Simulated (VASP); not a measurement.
# Hg (Pm-3m) in VASP: further runs

Hg is run at these levels: PBE; tasks: single point, relaxation of cell and atoms.

Program: VASP 6.6.1. These are calculated values, not measurements. Logs are shortened: lines on timing, memory, paths and dates and some standing lists are left out, and cuts for length are marked.

**1. The cell of the first run**

Symmetry: Pm-3m, No. 221, cubic system. The conventional cell has a = 3.180 Å, b = 3.180 Å, c = 3.180 Å, α = 90.00°, β = 90.00°, γ = 90.00°. Hg (site symmetry m-3m) has 6 Hg at 3.18 Å within 4.2 Å.

**2. Single point, PBE**

Input file INCAR:

```
PREC = Accurate
ENCUT = 520
EDIFF = 1E-6
ISMEAR = -1
SIGMA = 0.05
LREAL = F
LASPH = T
NELM = 100
ALGO = Normal
ISIF = 2
LWAVE = F
LCHARG = T
GGA = PE
LELF = T
LVHAR = T
NBANDS = 12
```

Input file KPOINTS:

```
regular mesh
0
Gamma
  13 13 13
```

Input file POSCAR:

```
Hg
1.0
    3.1803584967      0.0000000000      0.0000000000
    0.0000000000      3.1803584967      0.0000000000
    0.0000000000      0.0000000000      3.1803584967
Hg
1
Direct
    0.0000000000      0.0000000000      0.0000000000
```

Potentials or basis: VASP PAW PBE potentials, release 64 (Hg).

On the command line:

```sh
$ cat potpaw_PBE.64/Hg/POTCAR > POTCAR
$ mpirun -np 1 vasp_std > vasp.out
```

OUTCAR:

```text
PREC = Accurate
   ENCUT = 520
   EDIFF = 1E-6
   ISMEAR = -1
   LREAL = F
   LASPH = T
   NELM = 100
   ISIF = 2
   GGA = PE

 ion  position               nearest neighbor table
   1  0.000  0.000  0.000-

  LATTYP: Found a simple cubic cell.
 ALAT       =     3.1803584967

  Lattice vectors:

 A1 = (   3.1803584967,   0.0000000000,   0.0000000000)
 A2 = (   0.0000000000,   3.1803584967,   0.0000000000)
 A3 = (   0.0000000000,   0.0000000000,   3.1803584967)

Analysis of symmetry for initial positions (statically):
=====================================================================
 Subroutine PRICEL returns:
 Original cell was already a primitive cell.

 Routine SETGRP: Setting up the symmetry group for a
 simple cubic supercell.

 Subroutine GETGRP returns: Found 48 space group operations
 (whereof 48 operations were pure point group operations)
 out of a pool of 48 trial point group operations.

The static configuration has the point symmetry O_h .

Analysis of symmetry for dynamics (positions and initial velocities):
=====================================================================
 Subroutine PRICEL returns:
 Original cell was already a primitive cell.

 Routine SETGRP: Setting up the symmetry group for a
 simple cubic supercell.

 Subroutine GETGRP returns: Found 48 space group operations
 (whereof 48 operations were pure point group operations)
 out of a pool of 48 trial point group operations.

The dynamic configuration has the point symmetry O_h .

 Subroutine INISYM returns: Found 48 space group operations
 (whereof 48 operations are pure point group operations),
 and found     1 'primitive' translations

----------------------------------------------------------------------------------------

                                     Primitive cell

  volume of cell :      32.1683

  direct lattice vectors                    reciprocal lattice vectors
     3.180358497  0.000000000  0.000000000     0.314429962  0.000000000  0.000000000
     0.000000000  3.180358497  0.000000000     0.000000000  0.314429962  0.000000000
     0.000000000  0.000000000  3.180358497     0.000000000  0.000000000  0.314429962

  length of vectors
     3.180358497  3.180358497  3.180358497     0.314429962  0.314429962  0.314429962

  position of ions in fractional coordinates (direct lattice)
     0.000000000  0.000000000  0.000000000

  ion indices of the primitive-cell ions
   primitive index   ion index
                 1           1

----------------------------------------------------------------------------------------

 KPOINTS: regular mesh

Automatic generation of k-mesh.
 Grid dimensions read from file:
 generate k-points for:   13   13   13

 Generating k-lattice:

  Cartesian coordinates                     Fractional coordinates (reciprocal lattice)
     0.024186920  0.000000000  0.000000000     0.076923077  0.000000000  0.000000000
     0.000000000  0.024186920  0.000000000     0.000000000  0.076923077  0.000000000
     0.000000000  0.000000000  0.024186920     0.000000000  0.000000000  0.076923077

  Length of vectors
     0.024186920  0.024186920  0.024186920

  Shift w.r.t. Gamma in fractional coordinates (k-lattice)
     0.000000000  0.000000000  0.000000000

 Subroutine IBZKPT returns following result:
 ===========================================

 Found     84 irreducible k-points:

 Following reciprocal coordinates:
            Coordinates               Weight
  0.000000  0.000000  0.000000      1.000000
  0.076923  0.000000  0.000000      6.000000
  0.153846  0.000000  0.000000      6.000000
  0.230769  0.000000  0.000000      6.000000
  0.307692  0.000000  0.000000      6.000000
  0.384615  0.000000  0.000000      6.000000
[... 16 lines left out ...]
  0.307692  0.307692  0.000000     12.000000
  0.384615  0.307692  0.000000     24.000000
 [... further k-points ...]
   k-points           NKPTS =     84   k-points in BZ     NKDIM =     84   number of bands    NBANDS=     12
   number of dos      NEDOS =    301   number of ions     NIONS =      1
   total plane-waves  NPLWV =  13824
   dimension x,y,z NGX =    24 NGY =   24 NGZ =   24
   dimension x,y,z NGXF=    48 NGYF=   48 NGZF=   48
   ions per type =               1
   NGX,Y,Z   is equivalent  to a cutoff of  12.55, 12.55, 12.55 a.u.
   NGXF,Y,Z  is equivalent  to a cutoff of  25.09, 25.09, 25.09 a.u.
 SYSTEM =  unknown system
   PREC   = accura    normal or accurate (medium, high low for compatibility)
   ISTART =      0    job   : 0-new  1-cont  2-samecut
   ICHARG =      2    charge: 1-file 2-atom 10-const
   ISPIN  =      1    spin polarized calculation?
   LNONCOLLINEAR =      F non collinear calculations
   LSORBIT =      F    spin-orbit coupling
   LASPH  =      T    aspherical Exc in radial PAW
   ENCUT  =  520.0 eV  38.22 Ry    6.18 a.u.   5.91  5.91  5.91*2*pi/ulx,y,z
   NELM   =    100;   NELMIN=  2; NELMDL= -5     # of ELM steps
   EDIFF  = 0.1E-05   stopping-criterion for ELM
   LREAL  =      F    real-space projection
   EDIFFG = 0.1E-04   stopping-criterion for IOM
   NSW    =      0    number of steps for IOM
   IBRION =     -1    ionic relax: 0-MD 1-quasi-New 2-CG
   NFREE  =      0    steps in history (QN), initial steepest desc. (CG)
   ISIF   =      2    stress and relaxation
   ISYM   =      2    0-nonsym 1-usesym 2-fastsym
   POTIM  = 0.5000    time-step for ionic-motion
   TEBEG  =    0.0;   TEEND  =   0.0 temperature during run
   PSTRESS=    0.0 pullay stress
   NELECT =      12.0000    total number of electrons
   NUPDOWN=      -1.0000    fix difference up-down
   EMIN   =  10.00;   EMAX   =-10.00  energy-range for DOS
   EFERMI =   0.00;   METHOD = LEGACY
   ISMEAR =    -1;   SIGMA  =   0.05  broadening in eV -4-tet -1-fermi 0-gaus
   EFERMI_NEDOS =   21; number of points for ismear=-14 and -15
   IALGO  =     38    algorithm
   IMIX   =      4    mixing-type and parameters
     AMIX     =   0.40;   BMIX     =  1.00
     AMIX_MAG =   1.60;   BMIX_MAG =  1.00
  volume/ion in A,a.u.               =      32.17       217.08
  Fermi-wavevector in a.u.,A,eV,Ry     =   1.178490  2.227023 18.896292  1.388838
  Thomas-Fermi vector in A             =   2.314818
   LORBIT       =      0    0 simple, 1 ext, 2 COOP (PROOUT), +10 PAW based schemes
   GGA     = PE    functional components
   LHFCALC =     F    Hartree Fock is set to
   AEXX    =    0.0000 exact exchange contribution
   IVDW    =     0    specifies the selected vdW correction
   LEPSILON=     F    determine dielectric tensor
   LRPA    =     F    only Hartree local field effects (RPA)
 non-spin polarized calculation
  energy-cutoff  :      520.00
  volume of cell :       32.17
 maximum number of plane-waves:       891
 NGX is ok and might be reduce to    24

 number of electron      12.0000003 magnetization

 Free energy of the ion-electron system (eV)
  ---------------------------------------------------
  ext. energy  EPLUGINS =         0.00000000
  ---------------------------------------------------
  free energy    TOTEN  =        -0.16375745 eV

  energy without entropy =       -0.16090313  energy(sigma->0) =       -0.16233029

 E-fermi :   0.7243     XC(G=0):  -9.1177

 val. band max:        0.6659380913   @ k =   0.4615   0.1538   0.0769
 cond. band min:       0.9057717825   @ k =   0.4615   0.4615   0.2308
 fundamental gap:      0.2398336912
 Fermi energy:         0.7243298476

 k-point     1 :       0.0000    0.0000    0.0000
  band No.  band energies     occupation
      1      -6.4627      2.00000
      2      -6.4627      2.00000
      3      -6.3817      2.00000
      4      -4.9920      2.00000
      5      -4.9920      2.00000
      6      -4.9920      2.00000
      7       9.9648      0.00000
      8       9.9648      0.00000
      9       9.9648      0.00000
     10      12.8598      0.00000
     11      14.6552      0.00000
     12      14.6552      0.00000

 k-point     2 :       0.0769    0.0000    0.0000
  band No.  band energies     occupation
      1      -6.4559      2.00000
      2      -6.4302      2.00000
      3      -6.2683      2.00000
      4      -5.0195      2.00000
      5      -5.0195      2.00000
      6      -4.9898      2.00000
      7       8.8622      0.00000
      8      10.0918      0.00000
      9      10.0918      0.00000
     10      13.3063      0.00000
     11      14.6540      0.00000
     12      15.4808      0.00000

 k-point     3 :       0.1538    0.0000    0.0000
  band No.  band energies     occupation
      1      -6.4370      2.00000
      2      -6.3739      2.00000
      3      -5.8937      2.00000
      4      -5.0943      2.00000
      5      -5.0943      2.00000
      6      -4.9834      2.00000
      7       6.9621      0.00000
      8      10.4603      0.00000
      9      10.4603      0.00000
     10      13.6402      0.00000
     11      14.6501      0.00000
     12      17.5519      0.00000

 k-point     4 :       0.2308    0.0000    0.0000
  band No.  band energies     occupation
      1      -6.4101      2.00000
      2      -6.3003      2.00000
      3      -5.2724      2.00000
      4      -5.1973      2.00000
      5      -5.1973      2.00000
      6      -4.9744      2.00000
      7       5.0126      0.00000
      8      11.0325      0.00000
      9      11.0325      0.00000
     10      13.9073      0.00000
     11      14.6434      0.00000
     12      20.0480      0.00000

 k-point     5 :       0.3077    0.0000    0.0000
  band No.  band energies     occupation
      1      -6.3813      2.00000
      2      -6.2216      2.00000
      3      -5.3035      2.00000
      4      -5.3035      2.00000
      5      -4.9648      2.00000
      6      -4.4284      2.00000
      7       3.1518      0.00000
      8      11.7424      0.00000
      9      11.7424      0.00000
     10      14.2206      0.00000
     11      14.6344      0.00000
     12      19.5621      0.00000
[... 228 lines left out ...]
      1      -6.2283      2.00000
      2      -5.7746      2.00000
      3      -5.5097      2.00000
      4      -5.3606      2.00000
      5      -5.1494      2.00000
      6      -2.7791      2.00000
      7       2.3501      0.00000
      8       7.3092      0.00000
      9      11.9617      0.00000
     10      13.6579      0.00000
     11      15.3205      0.00000
     12      18.4024      0.00000

 k-point    22 :       0.4615    0.2308    0.0000
  band No.  band energies     occupation
      1      -6.2101      2.00000
      2      -5.8267      2.00000
      3      -5.4607      2.00000
      4      -5.4068      2.00000
      5      -5.1436      2.00000
      6      -1.8555      2.00000
      7       1.0572      0.00257
      8       7.9180      0.00000
      9      11.0411      0.00000
     10      14.2473      0.00000
     11      15.5336      0.00000
     12      17.9242      0.00000

 k-point    23 :       0.3077    0.3077    0.0000
  band No.  band energies     occupation
      1      -6.2196      2.00000
      2      -5.8255      2.00000
      3      -5.3447      2.00000
      4      -5.2719      2.00000
      5      -5.2525      2.00000
      6      -3.0846      2.00000
      7       4.4026      0.00000
      8       4.9700      0.00000
      9      11.7978      0.00000
     10      13.6402      0.00000
     11      15.3941      0.00000
     12      18.7250      0.00000

 k-point    24 :       0.3846    0.3077    0.0000
  band No.  band energies     occupation
      1      -6.1865      2.00000
      2      -5.9435      2.00000
      3      -5.3450      2.00000
      4      -5.2496      2.00000
      5      -5.1603      2.00000
      6      -2.2117      2.00000
      7       2.9295      0.00000
      8       5.4275      0.00000
      9      10.5090      0.00000
     10      14.4589      0.00000
     11      15.7813      0.00000
     12      18.1648      0.00000

 [... further k-points ...]

------------------------ aborting loop because EDIFF is reached ----------------------------------------

  FORCE on cell =-STRESS in cart. coord.  units (eV):
  Direction    XX          YY          ZZ          XY          YZ          ZX
  --------------------------------------------------------------------------------------
  -------------------------------------------------------------------------------------
  Total       -0.1191881     -0.1191881     -0.1191881     -0.0000000      0.0000000     -0.0000000
  in kB       -5.9362915     -5.9362915     -5.9362915     -0.0000000      0.0000000     -0.0000000
  external PRESSURE =      -5.9362915 kB  Pullay stress =       0.0000000 kB

 VOLUME and BASIS-vectors are now :
 -----------------------------------------------------------------------------
  energy-cutoff  :      520.00
  volume of cell :       32.17
      direct lattice vectors                 reciprocal lattice vectors
     3.180358497  0.000000000  0.000000000     0.314429962  0.000000000  0.000000000
     0.000000000  3.180358497  0.000000000     0.000000000  0.314429962  0.000000000
     0.000000000  0.000000000  3.180358497     0.000000000  0.000000000  0.314429962

 POSITION                                       TOTAL-FORCE (eV/Angst)
 -----------------------------------------------------------------------------------
      0.00000      0.00000      0.00000         0.000000      0.000000      0.000000
 -----------------------------------------------------------------------------------
    total drift:                                0.000000      0.000000      0.000000

  FREE ENERGIE OF THE ION-ELECTRON SYSTEM (eV)
  ---------------------------------------------------
  free  energy   TOTEN  =        -0.1637574544 eV

  energy  without entropy=       -0.1609031339  energy(sigma->0) =       -0.16233029
```

Wall time 8.9 s (1 thread of Intel Xeon Platinum 8488C (Sapphire Rapids), shared host); peak memory 0.15 GiB.

Results:

```yaml
Free_energy: -0.1638 eV
Pressure: -0.6 GPa
Band_gap_on_the_k_mesh: zero (bands 6 and 7 overlap by 3.01 eV)
```

Caveat: spin-orbit coupling is left out, which moves the levels of the heavy elements.

**3. Relaxation of cell and atoms, PBE**

This run uses another cell than the first one, of 30.11 Å³/atom.

Input file INCAR:

```
SYSTEM = Hg
ALGO = Normal
EDIFF = 1E-6
EDIFFG = -0.005
ENCUT = 600
GGA = PE
IBRION = 2
ISIF = 3
ISMEAR = -1
LASPH = .TRUE.
LCHARG = .FALSE.
LREAL = .FALSE.
LWAVE = .FALSE.
NELM = 80
NSW = 45
PREC = Accurate
SIGMA = 0.05
```

Input file KPOINTS:

```
k-points
0
G
  13 13 13
  0 0 0
```

Input file POSCAR:

```
Hg
1.0
    3.1111720119      0.0000000000      0.0000000000
    0.0000000000      3.1111720119      0.0000000000
    0.0000000000      0.0000000000      3.1111720119
Hg
1
Direct
    0.0000000000      0.0000000000      0.0000000000
```

Potentials or basis: VASP PAW PBE potentials, release 64 (Hg).

On the command line:

```sh
$ cat potpaw_PBE.64/Hg/POTCAR > POTCAR
$ mpirun -np 1 vasp_std > vasp.out
```

It took 46 s on 1 thread of Intel Xeon Platinum 8488C (Sapphire Rapids), shared host; peak memory 0.18 GiB.

The run converged. Its results:

```
Free energy                           : -0.1665 eV
Relaxed volume                        : 30.60 Å³/atom
Relaxed cell                          : a = 3.128 Å, b = 3.128 Å, c = 3.128 Å, α = 90.00°, β = 90.00°, γ = 90.00°
Space group after relaxing (to 0.1 Å) : Pm-3m (No. 221)
Energy gained by relaxing             : 0.4 meV/atom
Ionic steps                           : 6
Pressure after relaxing               : 0.0 GPa
Band gap on the k mesh                : zero (bands 6 and 7 overlap by 3.44 eV)
```

The path:
```tsv
step	energy change (eV)	largest force (eV/Å)	pressure (GPa)	volume (Å³)
1	0.0000	0.0000	0.24	30.11
2	-0.0002	0.0000	0.13	30.31
3	-0.0003	0.0000	0.07	30.44
4	-0.0004	0.0000	-0.06	30.68
5	-0.0004	0.0000	0.03	30.56
6	-0.0004	0.0000	0.00	30.60
```

Final structure:
```
CELL_PARAMETERS angstrom
3.12790 0.00000 0.00000
0.00000 3.12790 0.00000
0.00000 0.00000 3.12790
ATOMIC_POSITIONS crystal
Hg 0.00000 0.00000 0.00000
```

Levels at points of the mesh, in eV from the Fermi level:
| k point | band 4 | band 5 | band 6 | band 7 | band 8 | band 9 |
| --- | --- | --- | --- | --- | --- | --- |
| (0.00, 0.00, 0.00) | -5.80 | -5.80 | -5.80 | 9.44 | 9.44 | 9.44 |

Caveat: spin-orbit coupling is left out, which moves the levels of the heavy elements.

The gap in the log of VASP goes by the Fermi energy; the results here count the filled bands.